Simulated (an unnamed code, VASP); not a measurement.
**Two plane-wave programs on CuO**

```
CELL_PARAMETERS angstrom
2.34465 -1.71340 0.00000
2.34465 1.71340 0.00000
-0.86055 0.00000 5.05944
ATOMIC_POSITIONS crystal
Cu 0.00320 0.49680 0.00000
Cu 0.49680 0.00320 0.50000
O 0.57140 0.40560 0.25370
O 0.40560 0.57140 0.75370
```

Alike in both runs: task single point; functional LDA; k mesh 7 × 7 × 4; occupations gaussian, width 0.05 eV; no spin polarisation; Hubbard terms Cu d U = 8.0 eV.

|  | VASP | unnamed code |
| --- | --- | --- |
| version | VASP 6.6.1 | unnamed code |
| potentials or method | VASP PAW LDA potentials, release 64 (Cu_sv_GW, O) | scalar-relativistic, plane waves, PAW |
| plane-wave cutoff (eV) | 820 | 420 |
| valence electrons in the cell | 50 | 50 |

```csv
,VASP,unnamed code,unnamed code less VASP
gap on the k mesh at the Fermi level (eV),none,none,-
pressure (GPa),-11.4,-4.9,+6.47
"traceless stress, the component that is largest in VASP (GPa)",2.51,1.77,-0.744
rms of the force components (eV/Å),0.386,0.451,+0.0645
```

LDA's correlation is that of Perdew and Zunger in VASP and of Perdew and Wang (1992) in the unnamed code. The programs project onto different local orbitals, so the same U acts differently, and such runs can settle in different states. Atom by atom the forces differ by 0.076 eV/Å (rms over components). A gap of «none» marks a metal or a gap that the smearing closes. The unnamed code's warnings: filled band counts differ across k points.

Cost of the runs:

|  | VASP | unnamed code |
| --- | --- | --- |
| wall time | not given | 4.8 s |
| run on | 1 core | 2 threads |
| processor | AMD EPYC 7R13 (Zen 3) | Arm Neoverse V2 |
| launch command | `mpirun -np 1 vasp_std > vasp.out` | `dft run input.yaml --threads 2 --pin off --max-ram 3072MiB --backend cpu --events-out ev --progress --plain --runs-dir out` |

Each run was timed once on a host shared with other jobs, which can slow it. A run may also have computed things that aren't shown. The unnamed code was a development build.
